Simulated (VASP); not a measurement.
# Zn (Fd-3m) in VASP: further runs, part 2 of 2

VASP 6.6.1. The steps go on from the part before.

## 6. Single point, PBE (volume scaled by 1.05)

INCAR

```
SYSTEM = Zn
PREC     = Accurate       ! precision mode
ENCUT    = 520            ! plane-wave cutoff, eV
EDIFF    = 1E-7           ! SCF threshold, eV
ISMEAR   = -1             ! smearing method
SIGMA    = 0.05           ! smearing width, eV
LREAL    = .False.        ! projectors in reciprocal space
LASPH    = .True.         ! aspherical terms in the spheres
NELM     = 80             ! most SCF steps
ALGO     = Normal         ! electronic algorithm
ISIF     = 2              ! what is computed and relaxed
LWAVE    = .False.        ! write WAVECAR
LCHARG   = .False.        ! write CHGCAR
GGA      = PE             ! functional
NBANDS   = 19             ! bands
```

KPOINTS

```
regular mesh
0
Gamma
  11 11 11
  0 0 0
```

POSCAR

```
Zn
1.0
    0.0000000000      2.9565946775      2.9565946775
    2.9565946775      0.0000000000      2.9565946775
    2.9565946775      2.9565946775      0.0000000000
Zn
2
Direct
    0.0000000000      0.0000000000      0.0000000000
    0.2500000000      0.2500000000      0.2500000000
```

Potentials or basis: VASP PAW PBE potentials, release 64 (Zn).

Launch:

```
cat potpaw_PBE.64/Zn/POTCAR > POTCAR
mpirun -np 1 vasp_std > vasp.out
```

OUTCAR:

```text
SYSTEM = Zn
   PREC = Accurate
   ENCUT = 520
   EDIFF = 1E-7
   ISMEAR = -1
   LREAL = .False.
   LASPH = .True.
   NELM = 80
   ISIF = 2
   GGA = PE

 ion  position               nearest neighbor table
   1  0.000  0.000  0.000-   2 2.56   2 2.56   2 2.56   2 2.56
   2  0.250  0.250  0.250-   1 2.56   1 2.56   1 2.56   1 2.56

  LATTYP: Found a face centered cubic cell.
 ALAT       =     5.9131893550

  Lattice vectors:

 A1 = (   0.0000000000,   2.9565946775,   2.9565946775)
 A2 = (   2.9565946775,   0.0000000000,   2.9565946775)
 A3 = (   2.9565946775,   2.9565946775,   0.0000000000)

Analysis of symmetry for initial positions (statically):
=====================================================================
 Subroutine PRICEL returns:
 Original cell was already a primitive cell.

 Routine SETGRP: Setting up the symmetry group for a
 face centered cubic supercell.

 Subroutine GETGRP returns: Found 48 space group operations
 (whereof 24 operations were pure point group operations)
 out of a pool of 48 trial point group operations.

The static configuration has the point symmetry T_d .
 The point group associated with its full space group is O_h .

Analysis of symmetry for dynamics (positions and initial velocities):
=====================================================================
 Subroutine PRICEL returns:
 Original cell was already a primitive cell.

 Routine SETGRP: Setting up the symmetry group for a
 face centered cubic supercell.

 Subroutine GETGRP returns: Found 48 space group operations
 (whereof 24 operations were pure point group operations)
 out of a pool of 48 trial point group operations.

The dynamic configuration has the point symmetry T_d .
 The point group associated with its full space group is O_h .

 Subroutine INISYM returns: Found 48 space group operations
 (whereof 24 operations are pure point group operations),
 and found     1 'primitive' translations
[... 103 lines left out ...]
   POTIM  = 0.5000    time-step for ionic-motion
   TEBEG  =    0.0;   TEEND  =   0.0 temperature during run
   PSTRESS=    0.0 pullay stress
   NELECT =      24.0000    total number of electrons
   NUPDOWN=      -1.0000    fix difference up-down
   EMIN   =  10.00;   EMAX   =-10.00  energy-range for DOS
   EFERMI =   0.00;   METHOD = LEGACY
   ISMEAR =    -1;   SIGMA  =   0.05  broadening in eV -4-tet -1-fermi 0-gaus
   EFERMI_NEDOS =   21; number of points for ismear=-14 and -15
   IALGO  =     38    algorithm
   IMIX   =      4    mixing-type and parameters
     AMIX     =   0.40;   BMIX     =  1.00
     AMIX_MAG =   1.60;   BMIX_MAG =  1.00
  volume/ion in A,a.u.               =      25.84       174.41
  Fermi-wavevector in a.u.,A,eV,Ry     =   1.267681  2.395571 21.864782  1.607016
  Thomas-Fermi vector in A             =   2.400816
   LORBIT       =      0    0 simple, 1 ext, 2 COOP (PROOUT), +10 PAW based schemes
   GGA     = PE    functional components
   LHFCALC =     F    Hartree Fock is set to
   AEXX    =    0.0000 exact exchange contribution
   IVDW    =     0    specifies the selected vdW correction
   LEPSILON=     F    determine dielectric tensor
   LRPA    =     F    only Hartree local field effects (RPA)
 non-spin polarized calculation
  energy-cutoff  :      520.00
  volume of cell :       51.69
 maximum number of plane-waves:      1411
   NGX = 15   NGY = 15   NGZ = 15

 number of electron      23.9999977 magnetization

 Free energy of the ion-electron system (eV)
  ---------------------------------------------------
  ext. energy  EPLUGINS =         0.00000000
  ---------------------------------------------------
  free energy    TOTEN  =        -1.27742729 eV

  energy without entropy =       -1.26908528  energy(sigma->0) =       -1.27325629

 E-fermi :   0.1437     XC(G=0):  -8.7444

 val. band max:        0.1261093880   @ k =   0.2727   0.0000   0.0000
 cond. band min:       0.1533919555   @ k =  -0.3636   0.4545   0.1818
 fundamental gap:      0.0272825675
 Fermi energy:         0.1437317280

 k-point     1 :       0.0000    0.0000    0.0000
  band No.  band energies     occupation
      1      -7.3397      2.00000
      2      -7.3397      2.00000
      3      -7.3397      2.00000
      4      -7.3017      2.00000
      5      -7.3017      2.00000
      6      -7.2112      2.00000
[... 505 lines left out ...]
      6      -7.0266      2.00000
[... 11 lines left out ...]
     18       8.5554      0.00000
     19       9.8874      0.00000

 [... further k-points ...]
[... 5 lines left out ...]
  --------------------------------------------------------------------------------------
  -------------------------------------------------------------------------------------
  Total       -0.3238175     -0.3238175     -0.3238175     -0.0000000      0.0000000      0.0000000
  in kB      -10.0370373    -10.0370373    -10.0370373     -0.0000000      0.0000000      0.0000000
  external PRESSURE =     -10.0370373 kB  Pullay stress =       0.0000000 kB

 VOLUME and BASIS-vectors are now :
 -----------------------------------------------------------------------------
  energy-cutoff  :      520.00
  volume of cell :       51.69
      direct lattice vectors                 reciprocal lattice vectors
     0.000000000  2.956594678  2.956594678    -0.169113475  0.169113475  0.169113475
     2.956594678  0.000000000  2.956594678     0.169113475 -0.169113475  0.169113475
     2.956594678  2.956594678  0.000000000     0.169113475  0.169113475 -0.169113475

 POSITION                                       TOTAL-FORCE (eV/Angst)
 -----------------------------------------------------------------------------------
      0.00000      0.00000      0.00000         0.000000      0.000000     -0.000000
      1.47830      1.47830      1.47830        -0.000000     -0.000000      0.000000
 -----------------------------------------------------------------------------------
    total drift:                               -0.000000      0.000000      0.000000

  FREE ENERGIE OF THE ION-ELECTRON SYSTEM (eV)
  ---------------------------------------------------
  free  energy   TOTEN  =        -1.2774272935 eV

  energy  without entropy=       -1.2690852808  energy(sigma->0) =       -1.27325629
```

OSZICAR:

```text
N       E                     dE             d eps       ncg     rms          rms(c)
DAV:   1     0.119273957275E+03    0.11927E+03   -0.12334E+04  2128   0.167E+03
DAV:   2     0.490838150366E+01   -0.11437E+03   -0.11163E+03  2137   0.289E+02
DAV:   3    -0.131710072285E+01   -0.62255E+01   -0.62034E+01  2347   0.743E+01
DAV:   4    -0.136950960447E+01   -0.52409E-01   -0.52398E-01  2354   0.769E+00
DAV:   5    -0.136960164193E+01   -0.92037E-04   -0.92037E-04  2298   0.273E-01    0.205E+00
DAV:   6    -0.128085827991E+01    0.88743E-01   -0.42473E-01  2494   0.114E+01    0.158E+00
DAV:   7    -0.127839007138E+01    0.24682E-02   -0.15176E-02  2301   0.168E+00    0.789E-01
DAV:   8    -0.127735495378E+01    0.10351E-02   -0.27990E-03  2290   0.429E-01    0.394E-02
DAV:   9    -0.127742118870E+01   -0.66235E-04   -0.16477E-04  2372   0.104E-01    0.359E-02
DAV:  10    -0.127742777472E+01   -0.65860E-05   -0.22351E-05  2287   0.376E-02    0.380E-03
DAV:  11    -0.127742744771E+01    0.32701E-06   -0.35361E-07  2185   0.755E-03    0.309E-03
DAV:  12    -0.127742729472E+01    0.15299E-06   -0.33887E-07  1940   0.336E-03    0.673E-04
DAV:  13    -0.127742729349E+01    0.12301E-08   -0.42443E-09  1229   0.534E-04
   1 F= -.12774273E+01 E0= -.12732563E+01  d E =-.834201E-02
```

stdout:

```text
POSCAR found type information on POSCAR Zn
 POSCAR found :  1 types and       2 ions
 scaLAPACK will be used
 LDA part: xc-table for (Slater+PW92), standard interpolation
 POSCAR, INCAR and KPOINTS ok, starting setup
 FFT: planning ... GRIDC
 FFT: planning ... GRID_SOFT
 FFT: planning ... GRID
 WAVECAR not read
 entering main loop
```

Wall time 35 s (1 thread of Intel Xeon Platinum 8488C (Sapphire Rapids), shared host); peak memory 0.19 GiB.

What came out:

| Item | Value |
| --- | --- |
| Free energy | -1.2774 eV |
| Pressure | -1.0 GPa |
| Band gap on the k mesh | zero (band 12 reaches 5.10 eV, above the bottom of band 13 at -0.45 eV) |

## 7. The runs side by side

```csv
cell,gap on the mesh (eV),pressure (GPa)
"a = 4.044 Å, angles 60.0°, 2 atoms",none,1.7
"a = 4.079 Å, angles 60.0°, 2 atoms",none,0.9
"a = 4.114 Å, angles 60.0°, 2 atoms",none,0.1
"a = 4.148 Å, angles 60.0°, 2 atoms",none,-0.5
"a = 4.181 Å, angles 60.0°, 2 atoms",none,-1.0
```

Alike in all rows: task single point; level PBE; potentials or basis VASP PAW PBE potentials, release 64 (Zn); no spin polarisation; k mesh 11 × 11 × 11; cutoff (eV) 520; smearing fermi-dirac 0.05 eV.

Absolute energies hang on the potentials; compare differences alone.
